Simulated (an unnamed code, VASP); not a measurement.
## Two plane-wave programs on ScAs5

```
CELL_PARAMETERS angstrom
5.74645 0.00000 0.00000
-2.87322 4.97657 0.00000
0.00000 0.00000 4.67037
ATOMIC_POSITIONS crystal
Sc 0.00000 0.00000 0.00000
As 0.00000 0.50000 0.50000
As 0.33333 0.66667 0.00000
As 0.66667 0.33333 0.00000
As 0.50000 0.00000 0.50000
As 0.50000 0.50000 0.50000
```

Change from the starting cell: species swapped into the TbCu5 type (P6/mmm, No. 191).

Alike in both runs: task single point; functional PBE; k mesh 6 × 6 × 4; occupations gaussian, width 0.1 eV; collinear spin.

```csv
,VASP,unnamed code
version,VASP 6.6.1,unnamed code
potentials or method,"VASP PAW PBE potentials, release 64 (Sc_sv, As)","scalar-relativistic, plane waves, PAW"
plane-wave cutoff (eV),520,420
valence electrons in the cell,36,86
```

The unnamed code gave:

```
gap on the k mesh at the Fermi level (eV)                     : none
pressure (GPa)                                                : -3.6
traceless stress, the component that is largest in VASP (GPa) : 2.07
net moment per atom (μB)                                      : 0.00
```

Problem. Which values does VASP return?

Solution. gap on the k mesh at the Fermi level (eV): none; pressure (GPa): -3.5; traceless stress, the component that is largest in VASP (GPa): 2.08; net moment per atom (μB): 0.00.

A gap of «none» marks a metal or a gap that the smearing closes. VASP's potentials hold 36 valence electrons a cell and the unnamed code's 86, so a difference there can come from the potentials and not from the codes. The unnamed code's warnings: seeded moment not kept.

Run times:

|  | VASP | unnamed code |
| --- | --- | --- |
| wall time | not given | 38 s |
| run on | 1 core | 1 thread |
| processor | Intel Xeon Platinum 8259CL (Skylake/Cascade Lake) | Arm Neoverse V1 |
| launch command | `mpirun -np 1 vasp_std > vasp.out` | `dft run input.yaml --threads 1 --pin off --max-ram 2560MiB --backend cpu --events-out ev --progress --plain --runs-dir out` |

Each run was timed once on a shared host, so it is rough. A run may also have computed things that aren't shown. The unnamed code was a development build. These times show the scale of the cost.
